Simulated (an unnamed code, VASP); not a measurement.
One calculation of Ba, two programs

The input INCAR:

```
SYSTEM = Ba
PREC     = Accurate       ! precision mode
ENCUT    = 600            ! plane-wave cutoff, eV
EDIFF    = 1E-7           ! SCF threshold, eV
ISMEAR   = -1             ! smearing method
SIGMA    = 0.05           ! smearing width, eV
LREAL    = .FALSE.        ! projectors in reciprocal space
LASPH    = .TRUE.         ! aspherical terms in the spheres
NELM     = 60             ! most SCF steps
ALGO     = Normal         ! electronic algorithm
ISIF     = 3              ! what is computed and relaxed
LWAVE    = .FALSE.        ! write WAVECAR
LCHARG   = .FALSE.        ! write CHGCAR
GGA      = PE             ! functional
IBRION   = 2              ! ionic algorithm
NSW      = 100            ! ionic steps
EDIFFG   = -0.005         ! ionic threshold
```

Contents of KPOINTS:

```
Automatic mesh
0
G
  13 13 13
  0 0 0
```

POSCAR

```
Ba
1.0
    3.2195088072      0.0000000000      0.0000000000
    0.0000000000      3.2195088072      0.0000000000
    0.0000000000      0.0000000000      3.2195088072
Ba
1
Direct
    0.0000000000      0.0000000000      0.0000000000
```

Input for the unnamed code:

```yaml
crystal:
  lattice:
    - [3.2195088072, 0.0, 0.0]
    - [0.0, 3.2195088072, 0.0]
    - [0.0, 0.0, 3.2195088072]
  atoms:
    - { symbol: Ba, position: [0.0, 0.0, 0.0] }
kpoints:
  mp_grid: { grid: [13, 13, 13] }
scf:
  occupations: { method: fermi_dirac, width: 0.05 }
hamiltonian:
  xc: pbe
  pseudopotentials: { kind: paw }
output:
  forces: true
  stress: true
  write_density: true
  write_potential: true
  elf: true
  volumetric_format: npy
relax:
  f_tol: 0.005
  max_steps: 80
  cell: {}
```

Alike in both runs: task relaxation of cell and atoms; functional PBE; k mesh 13 × 13 × 13; occupations fermi-dirac, width 0.05 eV; no spin polarisation.

|  | VASP | unnamed code |
| --- | --- | --- |
| version | VASP 6.6.1 | unnamed code |
| potentials or method | VASP PAW PBE potentials, release 64 (Ba_sv) | PAW with the unnamed code's default frozen-core files, scalar-relativistic |
| plane-wave cutoff (eV) | 600 | 420 |
| valence electrons in the cell | 10 | 10 |

|  | VASP | unnamed code | unnamed code less VASP |
| --- | --- | --- | --- |
| relaxed volume (Å³/atom) | 62.51 | 61.64 | -0.871 |
| relaxed cell length with the largest relative difference (Å) | 3.969 | 3.950 | -0.0185 |

Spin-orbit coupling is off throughout. Noted on VASP's run: the volume moved by over 15 %.

Run times:

- unnamed code: 25 s of wall time on 1 thread of an Arm Neoverse V1, started by `dft run input.yaml --threads 1 --pin off --max-ram 2048MiB --backend cpu --events-out ev --progress --plain --runs-dir out`.

Each run was timed once on a host shared with other jobs, which can slow it. The unnamed code's time covers its whole relaxation, of 10 steps. The unnamed code was a development build.
